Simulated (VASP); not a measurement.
A run of VASP 6.6.1 is set up as follows.

File INCAR:

```
SYSTEM = Co2W
PREC = Accurate
ENCUT = 520
EDIFF = 1E-7
ISMEAR = 0
SIGMA = 0.1
LREAL = .FALSE.
LASPH = .TRUE.
NELM = 150
ALGO = Normal
ISIF = 2
LWAVE = .FALSE.
LCHARG = .TRUE.
ISPIN = 2
MAGMOM = 1.14 1.14 1.14 1.14 -0.15 -0.15
LORBIT = 11
LMAXMIX = 4
GGA = PE
LVHAR = .TRUE.
NBANDS = 45
KPAR = 4
```

The input KPOINTS:

```
regular mesh
0
G
  18 18 4
  0 0 0
```

File POSCAR:

```
Co2W
1.0
    2.6826303198      0.0000000000      0.0000000000
   -1.3413151599      2.3232260059      0.0000000000
    0.0000000000      0.0000000000     12.3322830377
Co W
4 2
Direct
    0.6666666667      0.3333333333      0.5785424900
    0.6666666667      0.3333333333      0.9214575100
    0.3333333333      0.6666666667      0.0785424900
    0.3333333333      0.6666666667      0.4214575100
    0.6666666667      0.3333333333      0.2500000000
    0.3333333333      0.6666666667      0.7500000000
```

Potentials or basis: VASP PAW PBE potentials, release 64 (Co, W_sv).

Launch:

```sh
$ cat potpaw_PBE.64/Co/POTCAR potpaw_PBE.64/W_sv/POTCAR > POTCAR
$ mpirun -np 4 vasp_std > vasp.out
```

Q: Estimate the site moments.

A: Co +1.15; W -0.15 μB.

Q: Estimate the net moment.

A: 4.13 μB per cell.

Q: Predict the pressure.

A: 0.2 GPa.

Q: What does it give for the largest force?

A: 0.023 eV/Å.

Forces in eV/Å, atoms in the order of the input:
```
Co   0.000  0.000 -0.023
Co   0.000  0.000  0.023
Co   0.000  0.000 -0.023
Co   0.000  0.000  0.023
W    0.000  0.000  0.000
W    0.000  0.000  0.000
```

The PBE single point behind this (6 atoms in its input) took 7.5 min (wall time) on 4 MPI ranks of virtual AMD Turin. The host was shared, so the time is rough.
